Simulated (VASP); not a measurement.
# MgS (Pm-3m) in VASP: single point with r2SCAN

Aim: the single point of MgS with r2SCAN.

All numbers are computed with VASP 6.6.1; they aren't measurements. Logs are shortened: lines on timing, memory, paths and dates and some standing lists are left out, and cuts for length are marked.

## Step 1: The cell of the first run

It takes space group Pm-3m (No. 221, cubic). Conventional cell: a = 3.263 Å, b = 3.263 Å, c = 3.263 Å, α = 90.00°, β = 90.00°, γ = 90.00°. Mg (site symmetry m-3m) has 8 S at 2.83 Å and 6 Mg at 3.26 Å within 3.7 Å. Within 3.7 Å of S (site symmetry m-3m) lie 8 Mg at 2.83 Å and 6 S at 3.26 Å.

## Step 2: Single point, r2SCAN

The input, POSCAR:

```
MgS
1.0
    3.2628174056      0.0000000000      0.0000000000
    0.0000000000      3.2628174056      0.0000000000
    0.0000000000      0.0000000000      3.2628174056
Mg S
1 1
Direct
    0.0000000000      0.0000000000      0.0000000000
    0.5000000000      0.5000000000      0.5000000000
```

The input, INCAR.step1:

```
PREC = Accurate ; ENCUT = 920
ISMEAR = -1 ; SIGMA = 0.02
LREAL = False ; LASPH = True
NELM = 120 ; NBANDS = 15
GGA = PE ; ALGO = Normal
EDIFF = 1E-5 ; LWAVE = True
LCHARG = False ; GGA_COMPAT = False
```

The input, INCAR.step2:

```
PREC = Accurate ; ENCUT = 920
EDIFF = 1E-6 ; ISMEAR = -1
SIGMA = 0.02 ; LREAL = False
LASPH = True ; NELM = 120
ALGO = Normal ; ISIF = 2
LWAVE = False ; LCHARG = False
METAGGA = R2SCAN ; LMIXTAU = True
NBANDS = 15 ; ISTART = 1
GGA_COMPAT = False
```

The input, KPOINTS:

```
Automatic mesh
0
Gamma
  8 8 8
```

Potentials or basis: VASP PAW PBE potentials, release 64 (Mg_sv, S).

Started as:

```sh
cat potpaw_PBE.64/Mg_sv/POTCAR potpaw_PBE.64/S/POTCAR > POTCAR
cp INCAR.step1 INCAR
mpirun -np 1 vasp_std > vasp.out
cp INCAR.step2 INCAR
mpirun -np 1 vasp_std > vasp.out
```

OUTCAR:

```text
PREC = Accurate
   ENCUT = 920
   EDIFF = 1E-6
   ISMEAR = -1
   LREAL = False
   LASPH = True
   NELM = 120
   ISIF = 2
   METAGGA = R2SCAN
   ISTART = 1

 ion  position               nearest neighbor table
   1  0.000  0.000  0.000-
   2  0.500  0.500  0.500-

  LATTYP: Found a simple cubic cell.
 ALAT       =     3.2628174056

  Lattice vectors:

 A1 = (   3.2628174056,   0.0000000000,   0.0000000000)
 A2 = (   0.0000000000,   3.2628174056,   0.0000000000)
 A3 = (   0.0000000000,   0.0000000000,   3.2628174056)

Analysis of symmetry for initial positions (statically):
=====================================================================
 Subroutine PRICEL returns:
 Original cell was already a primitive cell.

 Routine SETGRP: Setting up the symmetry group for a
 simple cubic supercell.

 Subroutine GETGRP returns: Found 48 space group operations
 (whereof 48 operations were pure point group operations)
 out of a pool of 48 trial point group operations.

The static configuration has the point symmetry O_h .

Analysis of symmetry for dynamics (positions and initial velocities):
=====================================================================
 Subroutine PRICEL returns:
 Original cell was already a primitive cell.

 Routine SETGRP: Setting up the symmetry group for a
 simple cubic supercell.

 Subroutine GETGRP returns: Found 48 space group operations
 (whereof 48 operations were pure point group operations)
 out of a pool of 48 trial point group operations.

The dynamic configuration has the point symmetry O_h .

 Subroutine INISYM returns: Found 48 space group operations
 (whereof 48 operations are pure point group operations),
 and found     1 'primitive' translations

----------------------------------------------------------------------------------------

                                     Primitive cell

  volume of cell :      34.7359

  direct lattice vectors                    reciprocal lattice vectors
     3.262817406  0.000000000  0.000000000     0.306483592  0.000000000  0.000000000
     0.000000000  3.262817406  0.000000000     0.000000000  0.306483592  0.000000000
     0.000000000  0.000000000  3.262817406     0.000000000  0.000000000  0.306483592

  length of vectors
     3.262817406  3.262817406  3.262817406     0.306483592  0.306483592  0.306483592

  position of ions in fractional coordinates (direct lattice)
     0.000000000  0.000000000  0.000000000
     0.500000000  0.500000000  0.500000000

  ion indices of the primitive-cell ions
[... 85 lines left out ...]
   PSTRESS=    0.0 pullay stress
   NELECT =      16.0000    total number of electrons
   NUPDOWN=      -1.0000    fix difference up-down
   EMIN   =  10.00;   EMAX   =-10.00  energy-range for DOS
   EFERMI =   0.00;   METHOD = LEGACY
   ISMEAR =    -1;   SIGMA  =   0.02  broadening in eV -4-tet -1-fermi 0-gaus
   EFERMI_NEDOS =   21; number of points for ismear=-14 and -15
   IALGO  =     38    algorithm
   IMIX   =      4    mixing-type and parameters
     AMIX     =   0.40;   BMIX     =  1.00
     AMIX_MAG =   1.60;   BMIX_MAG =  1.00
  volume/ion in A,a.u.               =      17.37       117.20
  Fermi-wavevector in a.u.,A,eV,Ry     =   1.264315  2.389209 21.748819  1.598493
  Thomas-Fermi vector in A             =   2.397627
   LORBIT       =      0    0 simple, 1 ext, 2 COOP (PROOUT), +10 PAW based schemes
   METAGGA = R2SCAN    functional components
   LHFCALC =     F    Hartree Fock is set to
   AEXX    =    0.0000 exact exchange contribution
   IVDW    =     0    specifies the selected vdW correction
   LEPSILON=     F    determine dielectric tensor
   LRPA    =     F    only Hartree local field effects (RPA)
 non-spin polarized calculation
  energy-cutoff  :      920.00
  volume of cell :       34.74
 maximum number of plane-waves:      2272
   NGX = 17   NGY = 17   NGZ = 17

 number of electron      16.0000018 magnetization

 Free energy of the ion-electron system (eV)
  ---------------------------------------------------
  ext. energy  EPLUGINS =         0.00000000
  ---------------------------------------------------
  free energy    TOTEN  =       -14.14328651 eV

  energy without entropy =      -14.14308904  energy(sigma->0) =      -14.14318777

 E-fermi :   5.3415     XC(G=0): -10.5011

 val. band max:        5.2867565757   @ k =   0.5000   0.5000   0.0000
 cond. band min:       5.3838782647   @ k =   0.5000   0.5000   0.0000
 fundamental gap:      0.0971216891
 Fermi energy:         5.3415093410

 k-point     1 :       0.0000    0.0000    0.0000
  band No.  band energies     occupation
      1     -74.7134      2.00000
      2     -39.8137      2.00000
      3     -39.8137      2.00000
      4     -39.8137      2.00000
      5      -9.3911      2.00000
      6       3.8327      2.00000
      7       3.8327      2.00000
      8       3.8327      2.00000
      9       6.8696      0.00000
     10      10.1024      0.00000
     11      10.1024      0.00000
     12      18.8795      0.00000
     13      18.8795      0.00000
     14      18.8795      0.00000
[... 401 lines left out ...]
      2     -39.8241      2.00000
      3     -39.8222      2.00000
      4     -39.8135      2.00000
      5      -7.2259      2.00000
      6      -0.1685      2.00000
      7       0.6835      2.00000
      8       4.4116      2.00000
      9       6.2168      0.00000
     10      11.6088      0.00000
     11      12.1727      0.00000
     12      14.6119      0.00000
     13      16.9958      0.00000
     14      17.7450      0.00000
     15      17.8123      0.00000

 [... further k-points ...]

------------------------ aborting loop because EDIFF is reached ----------------------------------------

  FORCE on cell =-STRESS in cart. coord.  units (eV):
  Direction    XX          YY          ZZ          XY          YZ          ZX
  --------------------------------------------------------------------------------------
  -------------------------------------------------------------------------------------
  Total       -0.0136477     -0.0136477     -0.0136477      0.0000000      0.0000000     -0.0000000
  in kB       -0.6294947     -0.6294947     -0.6294947      0.0000000      0.0000000     -0.0000000
  external PRESSURE =      -0.6294947 kB  Pullay stress =       0.0000000 kB

 VOLUME and BASIS-vectors are now :
 -----------------------------------------------------------------------------
  energy-cutoff  :      920.00
  volume of cell :       34.74
      direct lattice vectors                 reciprocal lattice vectors
     3.262817406  0.000000000  0.000000000     0.306483592  0.000000000  0.000000000
     0.000000000  3.262817406  0.000000000     0.000000000  0.306483592  0.000000000
     0.000000000  0.000000000  3.262817406     0.000000000  0.000000000  0.306483592

 POSITION                                       TOTAL-FORCE (eV/Angst)
 -----------------------------------------------------------------------------------
      0.00000      0.00000      0.00000         0.000000      0.000000      0.000000
      1.63141      1.63141      1.63141         0.000000      0.000000      0.000000
 -----------------------------------------------------------------------------------
    total drift:                                0.000000      0.000000     -0.000000

  FREE ENERGIE OF THE ION-ELECTRON SYSTEM (eV)
  ---------------------------------------------------
  free  energy   TOTEN  =       -14.1432865056 eV

  energy  without entropy=      -14.1430890393  energy(sigma->0) =      -14.14318777
```

OUTCAR.step1:

```text
PREC = Accurate
   ENCUT = 920
   ISMEAR = -1
   LREAL = False
   LASPH = True
[... 652 lines left out ...]
      0.00000      0.00000      0.00000         0.000000      0.000000      0.000000
      1.63141      1.63141      1.63141         0.000000      0.000000      0.000000
 -----------------------------------------------------------------------------------
    total drift:                                0.000000      0.000000     -0.000000

  FREE ENERGIE OF THE ION-ELECTRON SYSTEM (eV)
  ---------------------------------------------------
  free  energy   TOTEN  =        -7.2675081483 eV

  energy  without entropy=       -7.2668413163  energy(sigma->0) =       -7.26717473
```

OSZICAR.step1:

```text
N       E                     dE             d eps       ncg     rms          rms(c)
DAV:   1     0.142103783675E+03    0.14210E+03   -0.12664E+04  1050   0.169E+03
DAV:   2    -0.123149634770E+01   -0.14334E+03   -0.13624E+03  1323   0.369E+02
DAV:   3    -0.777833243366E+01   -0.65468E+01   -0.64984E+01  1527   0.733E+01
DAV:   4    -0.791136731073E+01   -0.13303E+00   -0.13302E+00  1240   0.994E+00
DAV:   5    -0.791477006121E+01   -0.34028E-02   -0.34027E-02  1529   0.136E+00    0.723E+00
DAV:   6    -0.734788823841E+01    0.56688E+00   -0.39086E-01  1204   0.496E+00    0.450E+00
DAV:   7    -0.727634963224E+01    0.71539E-01   -0.14931E-01  1331   0.290E+00    0.217E+00
DAV:   8    -0.726978706895E+01    0.65626E-02   -0.38683E-02  1128   0.143E+00    0.341E-01
DAV:   9    -0.726751589016E+01    0.22712E-02   -0.24073E-03  1274   0.407E-01    0.141E-01
DAV:  10    -0.726750761663E+01    0.82735E-05   -0.47808E-04  1309   0.148E-01    0.776E-02
DAV:  11    -0.726750814832E+01   -0.53168E-06   -0.37398E-05  1364   0.401E-02
   1 F= -.72675081E+01 E0= -.72671747E+01  d E =-.666832E-03
```

Wall time 36 s (1 thread of Intel Xeon 6975P-C (Granite Rapids), shared host); peak memory 0.2 GiB.

What came out:

| Quantity | Value |
| --- | --- |
| Free energy | -14.1433 eV |
| Pressure | -0.1 GPa |
| Band gap on the k mesh | 0.10 eV |

Levels at points of the mesh, in eV from the valence-band top:
```
           k point  band 6  band 7  band 8  band 9  band 10  band 11
(0.00, 0.00, 0.00)   -1.45   -1.45   -1.45    1.58     4.82     4.82
(0.50, 0.00, 0.00)   -6.88   -0.67   -0.67    4.52     7.15     7.64
(0.50, 0.50, 0.00)   -5.27   -5.27    0.00    0.10     8.23     9.29
(0.50, 0.50, 0.50)   -4.00   -4.00   -4.00    1.99     1.99     1.99
```

Caveat: the structure was generated, so it needn't be the stable form of MgS; semilocal functionals underestimate gaps, and a narrow one can read as zero; the PAW data sets were made with another functional, which shifts forces and pressure a little. A k mesh can miss the band edges.
